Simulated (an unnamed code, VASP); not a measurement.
# One calculation of Cl, two programs

```
Cl
1.0
     3.26436   -2.07242    0.00000
     3.26436    2.07242    0.00000
     0.00000    0.00000    8.26556
Cl
4
Direct
  0.88042 0.11958 0.10584
  0.61958 0.38042 0.60584
  0.11958 0.88042 0.89416
  0.38042 0.61958 0.39416
```

Alike in both runs: task single point; functional r2SCAN; k mesh 8 × 8 × 4; occupations fermi-dirac, width 0.05 eV; no spin polarisation.

|  | VASP | unnamed code |
| --- | --- | --- |
| version | VASP 6.6.1 | unnamed code |
| potentials or method | VASP PAW PBE potentials, release 64 (Cl) | plane waves (500 eV) with PAW, scalar-relativistic |
| plane-wave cutoff (eV) | 520 | 500 |
| valence electrons in the cell | 28 | 28 |

|  | VASP | unnamed code | unnamed code less VASP |
| --- | --- | --- | --- |
| gap on the k mesh at the Fermi level (eV) | 2.68 | 2.65 | -0.029 |
| pressure (GPa) | -0.5 | 0.0 | +0.44 |
| traceless stress, the component that is largest in VASP (GPa) | -0.46 | 0.00 | +0.454 |

VASP's potentials were made for PBE, not for r2SCAN.

Cost of the runs:

|  | VASP | unnamed code |
| --- | --- | --- |
| wall time | not given | 29 s |
| run on | 1 core | 1 thread |
| processor | Intel Xeon 6975P-C (Granite Rapids) | Intel Xeon Platinum 8259CL (Skylake/Cascade Lake) |
| launch command | `mpirun -np 1 vasp_std > vasp.out` | `dft run input.yaml --threads 1 --pin off --max-ram 3584MiB --backend cpu --events-out ev --progress --plain --runs-dir out` |

Each time is that of a single run on a host shared with other jobs, which can slow it. A time includes anything else that the run computed. The unnamed code was a development build.
